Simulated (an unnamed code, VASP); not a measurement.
**MgSbP in VASP and in the unnamed code**

```
Mg Sb P
1.0
     3.67039    0.00000    0.00000
    -1.83520    3.17865    0.00000
     0.00000    0.00000    6.11569
Mg Sb P
2 2 2
Direct
  0.33333 0.66667 0.25000
  0.66667 0.33333 0.75000
  0.33333 0.66667 0.61461
  0.66667 0.33333 0.38539
  0.00000 0.00000 0.80256
  0.00000 0.00000 0.19744
```

Alike in both runs: task relaxation of cell and atoms; functional PBE; k mesh 6 × 6 × 4; occupations gaussian, width 0.1 eV; no spin polarisation.

|  | VASP | unnamed code |
| --- | --- | --- |
| version | VASP 6.6.1 | unnamed code |
| potentials or method | VASP PAW PBE potentials, release 64 (Mg, Sb, P) | scalar-relativistic, plane waves, PAW |
| plane-wave cutoff (eV) | 600 | 420 |
| valence electrons in the cell | 24 | 60 |

VASP gave:

* gap on the k mesh at the Fermi level, each at its own relaxed structure (eV): none
* relaxed volume (Å³/atom): 25.09
* relaxed length of the cell vector where the two differ most in proportion (Å): 9.222

Problem. Estimate the unnamed code's values.

Solution. gap on the k mesh at the Fermi level, each at its own relaxed structure (eV): none; relaxed volume (Å³/atom): 25.42; relaxed length of the cell vector where the two differ most in proportion (Å): 9.355.

A gap of «none» marks a metal or a gap that the smearing closes. VASP's potentials hold 24 valence electrons a cell and the unnamed code's 60, so a difference there can come from the potentials and not from the codes.

Spin-orbit coupling is off throughout. Noted on VASP's run: the volume moved by over 15 %.

Run times:

|  | VASP | unnamed code |
| --- | --- | --- |
| wall time | not given | 119 s |
| run on | 1 core | 1 thread |
| processor | Intel Xeon Platinum 8259CL (Skylake/Cascade Lake) | Arm Neoverse V2 |
| launch command | `mpirun -np 1 vasp_std > vasp.out` | `dft run input.yaml --threads 1 --pin off --max-ram 2560MiB --backend cpu --events-out ev --progress --plain --runs-dir out` |

Each time is that of a single run on a shared host, so it is rough. The unnamed code's time covers its whole relaxation, of 22 steps. The unnamed code was a development build. These times show the scale of the cost.
